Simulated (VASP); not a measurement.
# W8C9F2 in VASP: a series of runs, part 2 of 2

VASP 6.6.1. Earlier steps stand in the parts before.

## 4. Single point, PBE

INCAR reads:

```
ALGO     = Normal         # electronic algorithm
EDIFF    = 1E-6           # SCF threshold, eV
ENCUT    = 520            # plane-wave cutoff, eV
GGA      = PE             # functional
ISIF     = 2              # what is computed and relaxed
ISMEAR   = -1             # smearing method
LASPH    = True           # aspherical terms in the spheres
LCHARG   = False          # write CHGCAR
LREAL    = Auto         
LWAVE    = False          # write WAVECAR
NBANDS   = 96             # bands
NELM     = 80             # most SCF steps
PREC     = Accurate       # precision mode
SIGMA    = 0.1            # smearing width, eV
```

KPOINTS reads:

```
k-points
0
Gamma
  2 2 1
```

POSCAR reads:

```
W8C9F2
1.0
    5.7868000000      0.0000000000      0.0000000000
   -2.8934000000      5.0115160000      0.0000000000
    0.0000000000      0.0000000000     17.2472500000
W C F
8 9 2
Direct
    0.0000000000      0.0000000000      0.0579802577
    0.0216862291      0.0204928010      0.2199191175
    0.0000041903      0.5000083807      0.0579802577
    0.0110086011      0.5195633417      0.2247198829
    0.5000000000      0.0000000000      0.0579802577
    0.5213639827      0.0082011112      0.2378292192
    0.5000041903      0.5000083807      0.0579802577
    0.4937402594      0.4954987672      0.2204293438
    0.3298293590      0.1934943438      0.1209989998
    0.3101723624      0.1426713992      0.2834422879
    0.3523930063      0.6777589855      0.1392743771
    0.3479275747      0.6821688288      0.2991259476
    0.8047860045      0.1783492261      0.1274348084
    0.8702518407      0.2157231464      0.3022858717
    0.8467662234      0.6761826162      0.1375755555
    0.8135135144      0.7032003889      0.2863702909
    0.9251005085      0.2849836257      0.3879980867
    0.7894079859      0.3539248403      0.4283581441
    1.0491515477      0.1829785638      0.4283233559
```

Potentials or basis: VASP PAW PBE potentials, release 64 (W_sv, C, F).

On the command line:

```bash
cat potpaw_PBE.64/W_sv/POTCAR potpaw_PBE.64/C/POTCAR potpaw_PBE.64/F/POTCAR > POTCAR
mpirun -np 1 vasp_std > vasp.out
```

OUTCAR:

```text
EDIFF = 1E-6
   ENCUT = 520
   GGA = PE
   ISIF = 2
   ISMEAR = -1
   LASPH = True
   LREAL = Auto
   NELM = 80
   PREC = Accurate

 ion  position               nearest neighbor table
   1  0.000  0.000  0.058-   9 1.99  15 2.13  13 2.22   2 2.80   3 2.89   7 2.89   5 2.89   5 2.89
                             7 2.89   3 2.89
   2  0.022  0.020  0.220-  10 1.82  16 1.98  15 2.23  14 2.25   9 2.30  13 2.47   8 2.74   1 2.80
                             4 2.87   6 2.88   4 2.92   6 2.94   8 3.05
   3  0.000  0.500  0.058-  13 2.02  15 2.15  11 2.25   4 2.88   1 2.89   5 2.89   7 2.89   7 2.89
                             5 2.89   1 2.89
   4  0.011  0.520  0.225-  14 2.03  12 2.12  16 2.19  15 2.20  11 2.26  13 2.40   8 2.87   2 2.87
                             3 2.88   6 2.90   6 2.91   2 2.92   8 2.93
   5  0.500  0.000  0.058-  13 1.95   9 2.12  11 2.14   7 2.89   3 2.89   1 2.89   1 2.89   3 2.89
                             7 2.89   6 3.10
   6  0.521  0.008  0.238-  10 1.92  12 1.95  14 2.08  11 2.37  13 2.38   9 2.76   2 2.88   4 2.90
                             8 2.91   4 2.91   8 2.92   2 2.94   5 3.10
   7  0.500  0.500  0.058-   9 1.88  11 2.15  15 2.21   8 2.80   5 2.89   1 2.89   3 2.89   3 2.89
                             1 2.89   5 2.89
   8  0.494  0.495  0.220-  16 1.98  10 2.08  11 2.15  12 2.15  15 2.27   9 2.29   2 2.74   7 2.80
                             4 2.87   6 2.91   6 2.92   4 2.93   2 3.05
   9  0.330  0.193  0.121-   7 1.88   1 1.99   5 2.12   8 2.29   2 2.30   6 2.76
  10  0.310  0.143  0.283-   2 1.82   6 1.92   8 2.08
  11  0.352  0.678  0.139-   5 2.14   8 2.15   7 2.15   3 2.25   4 2.26   6 2.37
  12  0.348  0.682  0.299-   6 1.95   4 2.12   8 2.15
  13  0.805  0.178  0.127-   5 1.95   3 2.02   1 2.22   6 2.38   4 2.40   2 2.47
  14  0.870  0.216  0.302-  17 1.52   4 2.03   6 2.08   2 2.25
  15  0.847  0.676  0.138-   1 2.13   3 2.15   4 2.20   7 2.21   2 2.23   8 2.27
  16  0.814  0.703  0.286-   2 1.98   8 1.98   4 2.19
  17  0.925  0.285  0.388-  18 1.25  19 1.33  14 1.52
  18  0.789  0.354  0.428-  17 1.25
  19  0.049  0.183  0.428-  17 1.33

  LATTYP: Found a hexagonal cell.
 ALAT       =     5.7868000000
 C/A-ratio  =     2.9804468791

  Lattice vectors:

 A1 = (   5.7868000000,   0.0000000000,   0.0000000000)
[... 170 lines left out ...]
   IVDW    =     0    specifies the selected vdW correction
   LEPSILON=     F    determine dielectric tensor
   LRPA    =     F    only Hartree local field effects (RPA)
 non-spin polarized calculation
  energy-cutoff  :      520.00
  volume of cell :      500.18
 maximum number of plane-waves:     13488
 NGX is ok and might be reduce to    48

 number of electron     161.9999996 magnetization

 Free energy of the ion-electron system (eV)
  ---------------------------------------------------
  ext. energy  EPLUGINS =         0.00000000
  ---------------------------------------------------
  free energy    TOTEN  =      -177.40497802 eV

  energy without entropy =     -177.18804289  energy(sigma->0) =     -177.29651045

 E-fermi :   1.1837     XC(G=0):  -6.3658

 val. band max:        1.1496262975   @ k =   0.0000   0.5000   0.0000
 cond. band min:       1.1989248746   @ k =   0.0000   0.0000   0.0000
 fundamental gap:      0.0492985771
 Fermi energy:         1.1837489661

 k-point     1 :       0.0000    0.0000    0.0000
  band No.  band energies     occupation
      1     -72.9003      2.00000
      2     -72.8651      2.00000
      3     -72.8519      2.00000
      4     -72.8233      2.00000
      5     -72.8069      2.00000
      6     -72.7852      2.00000
[... 373 lines left out ...]
     92       3.1313      0.00000
     93       3.3620      0.00000
 [bands above 93 left out]

------------------------ aborting loop because EDIFF is reached ----------------------------------------

  FORCE on cell =-STRESS in cart. coord.  units (eV):
  Direction    XX          YY          ZZ          XY          YZ          ZX
  --------------------------------------------------------------------------------------
  -------------------------------------------------------------------------------------
  Total       12.5809247     17.8336434      2.3493908      3.6074086     -7.3197951      4.0741247
  in kB       40.2991322     57.1246049      7.5255527     11.5552264    -23.4467176     13.0502084
  external PRESSURE =      34.9830966 kB  Pullay stress =       0.0000000 kB

 VOLUME and BASIS-vectors are now :
 -----------------------------------------------------------------------------
  energy-cutoff  :      520.00
  volume of cell :      500.18
      direct lattice vectors                 reciprocal lattice vectors
     5.786800000  0.000000000  0.000000000     0.172807078  0.099770209  0.000000000
    -2.893400000  5.011516000  0.000000000     0.000000000  0.199540419  0.000000000
     0.000000000  0.000000000 17.247250000     0.000000000  0.000000000  0.057980258

 POSITION                                       TOTAL-FORCE (eV/Angst)
 -----------------------------------------------------------------------------------
      0.00000      0.00000      1.00000        -1.235913     -0.233205     -1.662611
      0.06620      0.10270      3.79300        -3.973894     -1.473040     -0.311527
     -1.44670      2.50580      1.00000         0.011445      1.170483     -0.322426
     -1.43960      2.60380      3.87580        -0.452273      1.091108     -0.554600
      2.89340      0.00000      1.00000        -0.808098     -0.560064     -0.339575
      2.99330      0.04110      4.10190        -0.766859     -0.284755     -2.817991
[... 11 lines left out ...]
      3.54410      1.77370      7.38800        -1.675444      1.097139      1.814585
     -0.24500      0.91700      7.38740        -0.326268      0.785095      0.328943
 -----------------------------------------------------------------------------------
    total drift:                               -0.007350     -0.018846     -0.017865

  FREE ENERGIE OF THE ION-ELECTRON SYSTEM (eV)
  ---------------------------------------------------
  free  energy   TOTEN  =      -177.4049780180 eV

  energy  without entropy=     -177.1880428892  energy(sigma->0) =     -177.29651045
```

OSZICAR:

```text
N       E                     dE             d eps       ncg     rms          rms(c)
DAV:   1     0.193635877600E+04    0.19364E+04   -0.94320E+04   896   0.161E+03
DAV:   2    -0.657652572033E+02   -0.20021E+04   -0.19577E+04   888   0.482E+02
DAV:   3    -0.199247246433E+03   -0.13348E+03   -0.13020E+03   928   0.123E+02
[... 21 lines left out ...]
DAV:  25    -0.177404950726E+03   -0.66327E-04   -0.33320E-06   648   0.495E-03    0.137E-03
DAV:  26    -0.177404969809E+03   -0.19082E-04   -0.98040E-07   568   0.257E-03    0.671E-04
DAV:  27    -0.177404974865E+03   -0.50563E-05   -0.31124E-07   536   0.131E-03    0.370E-04
DAV:  28    -0.177404977456E+03   -0.25906E-05   -0.20614E-07   528   0.936E-04    0.158E-04
DAV:  29    -0.177404978018E+03   -0.56240E-06   -0.76558E-08   480   0.555E-04
   1 F= -.17740498E+03 E0= -.17729651E+03  d E =-.216935E+00
```

Wall time 7.1 min (1 thread of Intel Xeon 6975P-C (Granite Rapids), shared host); peak memory 0.66 GiB.

Results:

- Free energy: -177.4050 eV
- Largest force: 6.961 eV/Å
- Band gap on the k mesh: zero (bands 81 and 82 overlap by 0.43 eV)

Forces in eV/Å, atoms in the order of the input:
```
W   -1.236 -0.233 -1.663
W   -3.974 -1.473 -0.312
W    0.011  1.170 -0.322
W   -0.452  1.091 -0.555
W   -0.808 -0.560 -0.340
W   -0.767 -0.285 -2.818
W   -0.101  2.687 -2.303
W    0.641  1.422  1.629
C    0.955 -2.091  3.121
C    2.263  2.204  3.008
C   -1.098 -0.226 -0.729
C    0.017 -0.344 -0.640
C    3.133  0.196  2.789
C    0.604 -0.985  3.531
C   -0.391 -0.427 -0.801
C    1.448 -0.800  0.173
C    1.755 -3.227 -5.912
F   -1.675  1.097  1.815
F   -0.326  0.785  0.329
```

Levels at points of the mesh, in eV from the Fermi level:
```csv
k point,band 78,band 79,band 80,band 81,band 82,band 83,band 84,band 85,band 86,band 87
"(0.00, 0.00, 0.00)",-0.09,0.02,0.10,0.18,0.39,0.51,0.99,1.28,1.55,1.76
"(0.50, 0.00, 0.00)",-1.12,-0.87,-0.52,-0.45,-0.17,0.32,0.76,1.00,1.13,1.21
"(0.00, 0.50, 0.00)",-1.28,-1.02,-0.69,-0.56,-0.03,0.62,0.68,0.86,1.03,1.20
"(0.50, 0.50, 0.00)",-1.13,-0.94,-0.72,-0.42,-0.26,0.34,0.96,1.07,1.12,1.19
```

Caveat: the k points lie up to 0.63 Å⁻¹ apart; the atoms stand as in a frame of molecular dynamics; there is no dipole correction, which matters where the two faces differ; spin-orbit coupling is left out, which moves the levels of the heavy elements.

## 5. Overview

```tsv
cell	gap on the mesh (eV)	largest force (eV/Å)
as given, atomic positions A	none	3.12
as given, atomic positions B	none	4.72
as given, atomic positions C	none	6.96
```

Alike in all rows: task single point; level PBE; potentials or basis VASP PAW PBE potentials, release 64 (W_sv, C, F); no spin polarisation; k mesh 2 × 2 × 1; cutoff (eV) 520; smearing fermi-dirac 0.1 eV.

Caveats: all runs use coarse meshes; the atoms stand as in a frame of molecular dynamics; there is no dipole correction, which matters where the two faces differ; spin-orbit coupling is left out, which moves the levels of the heavy elements.

Absolute energies hang on the potentials; compare differences alone.

The gap in the log of VASP goes by the Fermi energy; the results here count the filled bands.